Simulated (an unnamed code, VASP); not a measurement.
## Two plane-wave programs on KIr3

```
K Ir
1.0
     4.20339    0.00000    0.00000
     0.00000    4.20339    0.00000
     0.00000    0.00000    4.16019
K Ir
1 3
Direct
  0.00000 0.00000 0.00000
  0.00000 0.50000 0.50000
  0.50000 0.00000 0.50000
  0.50000 0.50000 0.00000
```

Alike in both runs: task relaxation of cell and atoms; functional PBE; k mesh 4 × 4 × 4; occupations gaussian, width 0.1 eV; no spin polarisation.

|  | VASP | unnamed code |
| --- | --- | --- |
| version | VASP 6.6.1 | unnamed code |
| potentials or method | VASP PAW PBE potentials, release 64 (K_sv, Ir_sv_GW) | scalar-relativistic, plane waves, PAW |
| plane-wave cutoff (eV) | 560 | 420 |
| valence electrons in the cell | 60 | 60 |

```csv
,VASP,unnamed code,unnamed code less VASP
"gap on the k mesh at the Fermi level, each at its own relaxed structure (eV)",none,none,-
relaxed volume (Å³/atom),16.84,16.88,+0.036
relaxed length of the cell vector where the two differ most in proportion (Å),4.069,4.073,+0.0042
```

A gap of «none» marks a metal or a gap that the smearing closes.

The k mesh is coarse, so the values compare programs but aren't converged. Neither program's run includes spin-orbit coupling.

Time and hardware:

|  | VASP | unnamed code |
| --- | --- | --- |
| wall time | not given | 11 s |
| run on | 1 core | 1 thread |
| processor | Intel Xeon Platinum 8259CL (Skylake/Cascade Lake) | Arm Neoverse V2 |
| launch command | `mpirun -np 1 vasp_std > vasp.out` | `dft run input.yaml --threads 1 --pin off --max-ram 2560MiB --backend cpu --events-out ev --progress --plain --runs-dir out` |

Each time is that of a single run on a host shared with other jobs, which can slow it. The unnamed code's time covers its whole relaxation, of 5 steps. The unnamed code was a development build. These times show the scale of the cost.
